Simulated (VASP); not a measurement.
The system is PtSe2, a slab with vacuum.

```
CELL_PARAMETERS angstrom
3.70279 0.00000 0.00000
-1.85139 3.20671 0.00000
0.00000 0.00000 30.06206
ATOMIC_POSITIONS crystal
Pt 0.00000 0.00000 0.29938
Se 0.33333 0.66667 0.34324
Se 0.66667 0.33333 0.25553
```

Base run:

```yaml
Program: VASP 6.6.1
Functional: r2SCAN
Potentials_or_basis: VASP PAW PBE potentials, release 64 (Pt, Se)
Cutoff: 520 eV
k_mesh: 12 × 12 × 1
Occupations: gaussian, width 0.01 eV
Spin: no spin polarisation
```

Its results: band gap on the k mesh 1.60 eV, indirect (least direct gap 1.88 eV); largest force 0.009 eV/Å.

Q: The run is repeated on the same cell with these changes: functional from r2SCAN to PBE; occupations from gaussian, width 0.01 eV to fermi-dirac, width 0.02 eV. What comes out?

A: Band gap on the k mesh 1.38 eV, indirect (least direct gap 1.67 eV); largest force 0.175 eV/Å.

Caveats: spin-orbit coupling is left out, which moves the levels of the heavy elements; the PAW data sets were made with another functional, which shifts forces and pressure a little (some runs).

A k mesh can miss the band edges.

Wall-clock times with 3 atoms in the input: PBE single point, 3 min; r2SCAN single point, 9.4 min. They ran on one MPI rank of Intel Xeon Platinum 8259CL (Skylake/Cascade Lake). Launch command: `mpirun -np 1 vasp_std > vasp.out`. Each time covers all that its run computed. The hosts were shared with other jobs.
